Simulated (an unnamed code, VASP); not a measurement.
**HgF3 in VASP and in the unnamed code**

```
CELL_PARAMETERS angstrom
0.00000 2.86317 2.86317
2.86317 0.00000 2.86317
2.86317 2.86317 0.00000
ATOMIC_POSITIONS crystal
Hg 0.00000 0.00000 0.00000
F 0.25000 0.25000 0.25000
F 0.75000 0.75000 0.75000
F 0.50000 0.50000 0.50000
```

Alike in both runs: task single point; functional PBEsol; k mesh 12 × 12 × 12; occupations gaussian, width 0.1 eV; collinear spin.

|  | VASP | unnamed code |
| --- | --- | --- |
| version | VASP 6.6.1 | unnamed code |
| potentials or method | VASP PAW PBE potentials, release 64 (Hg, F) | scalar-relativistic, plane waves, PAW |
| plane-wave cutoff (eV) | 520 | 420 |
| valence electrons in the cell | 33 | 41 |

```tsv
	VASP	unnamed code	unnamed code less VASP
gap on the k mesh at the Fermi level (eV)	none	none	-
pressure (GPa)	-4.3	-4.6	-0.24
net moment per atom (μB)	0.25	0.25	0.000
size of the moment on the site where the two differ most (μB)	0.48	0.52	+0.047
```

VASP's potentials were made for PBE, not for PBEsol. Site moments also hang on the region over which each program counts them. A gap of «none» marks a metal or a gap that the smearing closes. VASP's potentials hold 33 valence electrons a cell and the unnamed code's 41, so a difference there can come from the potentials and not from the codes.

Neither program's run includes spin-orbit coupling.

How long it took:

- unnamed code: 12 s of wall time on 1 thread of an AMD EPYC 7R43 (Zen 3), started by `dft run input.yaml --threads 1 --pin off --max-ram 2560MiB --backend cpu --events-out ev --progress --plain --runs-dir out`.

Each run was timed once on a shared host, so it is rough. A time includes anything else that the run computed. The unnamed code was a development build. These times show the scale of the cost.
